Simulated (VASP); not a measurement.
Here is a VASP 6.6.1 calculation.

Contents of POSCAR:

```
SiC
1.0
    0.0000000000      2.1790000000      2.1790000000
    2.1790000000      0.0000000000      2.1790000000
    2.1790000000      2.1790000000      0.0000000000
Si C
1 1
Direct
    0.0000000000      0.0000000000      0.0000000000
    0.2500000000      0.2500000000      0.2500000000
```

File INCAR.step1:

```
SYSTEM = SiC
PREC = Accurate ; ENCUT = 660
ISMEAR = 0 ; SIGMA = 0.01
LREAL = .FALSE. ; LASPH = .TRUE.
NELM = 120 ; NBANDS = 11
GGA = PE ; ALGO = Normal
EDIFF = 1E-5 ; LWAVE = .TRUE.
LCHARG = .FALSE. ; GGA_COMPAT = .FALSE.
```

INCAR.step2

```
SYSTEM = SiC
PREC = Accurate ; ENCUT = 660
EDIFF = 1E-6 ; ISMEAR = 0
SIGMA = 0.01 ; LREAL = .FALSE.
LASPH = .TRUE. ; NELM = 120
ALGO = Normal ; ISIF = 2
LWAVE = .FALSE. ; LCHARG = .FALSE.
METAGGA = R2SCAN ; LMIXTAU = .TRUE.
NBANDS = 11 ; ISTART = 1
GGA_COMPAT = .FALSE.
```

The input KPOINTS:

```
regular mesh
0
G
  7 7 7
  0 0 0
```

Potentials or basis: VASP PAW PBE potentials, release 64 (Si, C).

Launch:

```bash
$ cat potpaw_PBE.64/Si/POTCAR potpaw_PBE.64/C/POTCAR > POTCAR
$ cp INCAR.step1 INCAR
$ mpirun -np 1 vasp_std > vasp.out
$ cp INCAR.step2 INCAR
$ mpirun -np 1 vasp_std > vasp.out
```

**Question.** What does it give for the band gap on the k mesh?

**Answer.** 1.98 eV (least direct gap 5.20 eV).

**Question.** Predict the pressure.

**Answer.** -0.6 GPa.

Caveat: the PAW data sets were made with another functional, which shifts forces and pressure a little; an odd mesh through Γ misses points on the zone boundary, where band edges can lie.

**Experimental background.**

From “Insight into the structural, elastic and electronic properties of a new orthorhombic 6O-SiC polytype”, 2020, pmc:7200658, for a bulk crystal of SiC: band gap 2.4 eV (indirect).

A measured gap of SiC is 2.4 eV (indirect; quoted in “Insight into the structural, elastic and electronic properties of a new orthorhombic 6O-SiC polytype”, 2020, pmc:7200658); the calculated 1.98 eV misses it by -0.42 eV. The value is that of r2SCAN on a finite k mesh, which can miss the band edges, without temperature or zero-point motion.

Cost: the r2SCAN single point behind this (2 atoms in its input) took 39 s of wall time on one MPI rank of Intel Xeon (Emerald Rapids). The host was shared with other jobs.
